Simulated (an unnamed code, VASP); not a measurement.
**WSe2 in VASP and in the unnamed code**

INCAR

```
  PREC = Accurate
  ENCUT = 400
  EDIFF = 1E-6
  ISMEAR = 0
  SIGMA = 0.02
  LREAL = F
  LASPH = T
  NELM = 120
  ALGO = Normal
  ISIF = 2
  LWAVE = F
  LCHARG = F
  LDIPOL = T
  IDIPOL = 3
  DIPOL = 0.5 0.5 0.500
  GGA = PE
  IVDW = 12
  NBANDS = 20
  GGA_COMPAT = F
  NELMDL = -8
```

Contents of KPOINTS:

```
regular mesh
0
Gamma
  9 9 1
```

The input POSCAR:

```
WSe2
1.0
    3.4170000000      0.0000000000      0.0000000000
   -1.7085000000      2.9592088047      0.0000000000
    0.0000000000      0.0000000000     32.0000000000
W Se
1 2
Direct
    0.0000000000      0.0000000000      0.5000000000
    0.3333333333      0.6666666667      0.5526406250
    0.3333333333      0.6666666667      0.4473593750
```

Input for the unnamed code:

```yaml
crystal:
  lattice:
    - [3.417, 0.0, 0.0]
    - [-1.7085, 2.9592088047, 0.0]
    - [0.0, 0.0, 32.0]
  atoms:
    - { symbol: W, position: [0.0, 0.0, 0.5] }
    - { symbol: Se, position: [0.3333333333, 0.6666666667, 0.552640625] }
    - { symbol: Se, position: [0.3333333333, 0.6666666667, 0.447359375] }
  periodic: [true, true, false]
basis:
  ecutwfc: 420
kpoints:
  mp_grid: { grid: [9, 9, 1] }
hamiltonian:
  xc: pbe
  pseudopotentials: { kind: paw, paw: { folder: soft_1 } }
  dispersion: d3bj
scf:
  occupations: { method: gaussian, width: 0.02 }
output:
  forces: true
  stress: true
  eigenvalues: true
```

Alike in both runs: task single point; functional PBE; dispersion D3(BJ); k mesh 9 × 9 × 1; occupations gaussian, width 0.02 eV; no spin polarisation.

|  | VASP | unnamed code |
| --- | --- | --- |
| version | VASP 6.6.1 | unnamed code |
| potentials or method | VASP PAW PBE potentials, release 64 (W_sv, Se), cutoff 400 eV | scalar-relativistic, plane waves, PAW |
| valence electrons in the cell | 26 | 46 |

```tsv
	VASP	unnamed code	unnamed code less VASP
gap on the k mesh at the Fermi level (eV)	1.30	1.30	+0.003
least direct gap on the mesh (eV)	1.30	1.30	+0.003
rms of the force components (eV/Å)	0.333	0.350	+0.0174
```

Atom by atom the forces differ by 0.017 eV/Å (rms over components). VASP's potentials hold 26 valence electrons a cell and the unnamed code's 46, so a difference there can come from the potentials and not from the codes.

Spin-orbit coupling is off throughout.

How long it took:

|  | VASP | unnamed code |
| --- | --- | --- |
| wall time | not given | 12 s |
| run on | 1 core | 1 thread |
| processor | Intel Xeon 8259CL | Arm Neoverse V2 |
| launch command | `mpirun -np 1 vasp_std > vasp.out` | `dft run input.yaml --threads 1 --pin off --max-ram 3072MiB --backend cpu --events-out ev --progress --plain --runs-dir out` |

Each time is that of a single run on a host shared with other jobs, which can slow it. A time includes anything else that the run computed. The unnamed code was a development build. These times show the scale of the cost.
